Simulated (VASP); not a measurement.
Here is a VASP 6.6.1 calculation.

The input INCAR:

```
SYSTEM = Rh
PREC = Accurate ; ENCUT = 500
EDIFF = 1E-6 ; ISMEAR = 0
SIGMA = 0.1 ; LREAL = .False.
LASPH = .True. ; NELM = 120
ALGO = Normal ; ISIF = 2
LWAVE = .False. ; LCHARG = .False.
NBANDS = 14 ; GGA_COMPAT = .False.
```

KPOINTS

```
Automatic mesh
0
Gamma
  20 20 20
  0 0 0
```

POSCAR

```
Rh
1.0
    0.0000000000      1.8385310025      1.8385310025
    1.8385310025      0.0000000000      1.8385310025
    1.8385310025      1.8385310025      0.0000000000
Rh
1
Direct
    0.0000000000      0.0000000000      0.0000000000
```

Potentials or basis: VASP PAW LDA potentials, release 64 (Rh_pv).

The run is started by

```sh
$ cat potpaw_LDA.64/Rh_pv/POTCAR > POTCAR
$ mpirun -np 1 vasp_std > vasp.out
```

Problem. Estimate the pressure.

Solution. 24.2 GPa.

Problem. Estimate the band gap on the k mesh.

Solution. Zero (an odd number of electrons rules out a gap without spin polarisation).

Caveat: the cell stands under pressure.

The LDA single point behind this took 28 s on one MPI rank of Intel Xeon 8481C. The host was shared with other jobs.
